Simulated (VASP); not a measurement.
Write the native input for VASP 6.6.1 that does the following.

```yaml
Task: single point
Functional: PBE
Potentials_or_basis: VASP PAW PBE potentials, release 64 (La, Nb_sv, O)
Cutoff: 600 eV
k_mesh: 5 × 5 × 5
Occupations: gaussian, width 0.2 eV
Spin: no spin polarisation
Dipole_correction: no
Further_INCAR_settings: ALGO = Normal; EDIFF = 1e-06; NBANDS = 22
```

The structure of LaNbO lies in POSCAR:

```
LaNbO
1.0
    3.6901076392      0.0000000000      0.0000000000
    0.0000000000      3.6901076392      0.0000000000
    0.0000000000      0.0000000000      4.1565692415
La Nb O
1 1 1
Direct
    0.5000000000      0.5000000000      0.0000000000
    0.0000000000      0.0000000000      0.5000000000
    0.0000000000      0.0000000000      0.0000000000
```

The cell was generated, and may not be a known phase.

These files were run (other wordings do the same):

INCAR

```
SYSTEM = LaNbO
PREC = Accurate
ENCUT = 600
EDIFF = 1E-6
ISMEAR = 0
SIGMA = 0.2
LREAL = .FALSE.
LASPH = .TRUE.
NELM = 200
ALGO = Normal
ISIF = 2
LWAVE = .FALSE.
LCHARG = .FALSE.
GGA = PE
NBANDS = 22
GGA_COMPAT = .FALSE.
LMAXMIX = 6
```

KPOINTS

```
regular mesh
0
G
  5 5 5
  0 0 0
```

Potentials or basis: VASP PAW PBE potentials, release 64 (La, Nb_sv, O).

The run is started by

```console
$ cat potpaw_PBE.64/La/POTCAR potpaw_PBE.64/Nb_sv/POTCAR potpaw_PBE.64/O/POTCAR > POTCAR
$ mpirun -np 1 vasp_std > vasp.out
```

It gave:

```json
{
 "Pressure": "-0.6 GPa",
 "Band gap on the k mesh": "zero (bands 15 and 16 overlap by 1.22 eV)"
}
```

Caveat: spin-orbit coupling is left out, which moves the levels of the heavy elements.

Run time: 44 s on 1 thread of Intel Xeon 8481C (shared host), peak memory 0.21 GiB.
